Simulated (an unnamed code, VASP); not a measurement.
**One calculation of TiH2, two programs**

POSCAR

```
TiH2
1.0
   -1.5965000000      1.5965000000      2.1335000000
    1.5965000000     -1.5965000000      2.1335000000
    1.5965000000      1.5965000000     -2.1335000000
Ti H
1 2
Direct
    0.0000000000      0.0000000000      0.0000000000
    0.7500000000      0.2500000000      0.5000000000
    0.2500000000      0.7500000000      0.5000000000
```

INCAR.step1

```
SYSTEM = TiH2
PREC = Accurate
ENCUT = 520
ISMEAR = 0
SIGMA = 0.1
LREAL = .False.
LASPH = .True.
NELM = 80
NBANDS = 14
GGA = PE
ALGO = Normal
EDIFF = 1E-4
LWAVE = .True.
LCHARG = .False.
```

File INCAR.step2:

```
SYSTEM = TiH2
PREC = Accurate
ENCUT = 520
EDIFF = 1E-6
ISMEAR = 0
SIGMA = 0.1
LREAL = .False.
LASPH = .True.
NELM = 80
ALGO = Normal
ISIF = 2
LWAVE = .False.
LCHARG = .False.
METAGGA = R2SCAN
LMIXTAU = .True.
NBANDS = 14
ISTART = 1
```

The input KPOINTS:

```
Automatic mesh
0
Gamma
  18 18 18
  0 0 0
```

Input for the unnamed code:

```yaml
crystal:
  lattice:
    - [-1.5965, 1.5965, 2.1335]
    - [1.5965, -1.5965, 2.1335]
    - [1.5965, 1.5965, -2.1335]
  atoms:
    - { symbol: Ti, position: [0.0, 0.0, 0.0] }
    - { symbol: H, position: [0.75, 0.25, 0.5] }
    - { symbol: H, position: [0.25, 0.75, 0.5] }
basis:
  ecutwfc: 500
kpoints:
  mp_grid: { grid: [18, 18, 18] }
hamiltonian:
  xc: r2scan
scf:
  occupations: { method: gaussian, width: 0.1 }
output:
  forces: true
  stress: true
  eigenvalues: true
  populations: true
```

Alike in both runs: task single point; functional r2SCAN; k mesh 18 × 18 × 18; occupations gaussian, width 0.1 eV; no spin polarisation.

|  | VASP | unnamed code |
| --- | --- | --- |
| version | VASP 6.6.1 | unnamed code |
| potentials or method | VASP PAW PBE potentials, release 64 (Ti_sv, H) | scalar-relativistic, plane waves, PAW |
| plane-wave cutoff (eV) | 520 | 500 |
| valence electrons in the cell | 14 | 14 |

```tsv
	VASP	unnamed code	unnamed code less VASP
gap on the k mesh at the Fermi level (eV)	none	none	-
pressure (GPa)	-2.4	-2.8	-0.45
traceless stress, the component that is largest in VASP (GPa)	-0.92	-0.85	+0.070
```

VASP's potentials were made for PBE, not for r2SCAN. A gap of «none» marks a metal or a gap that the smearing closes.

Time and hardware:

|  | unnamed code | VASP |
| --- | --- | --- |
| wall time | 14 s | not given |
| run on | 1 thread | 1 core |
| processor | Arm Neoverse V2 | AMD EPYC 7R43 (Zen 3) |
| launch command | `dft run input.yaml --threads 1 --pin off --max-ram 2560MiB --backend cpu --events-out ev --progress --plain --runs-dir out` | `mpirun -np 1 vasp_std > vasp.out` |

Each run was timed once on a host shared with other jobs, which can slow it. A time includes anything else that the run computed. The unnamed code was a development build.
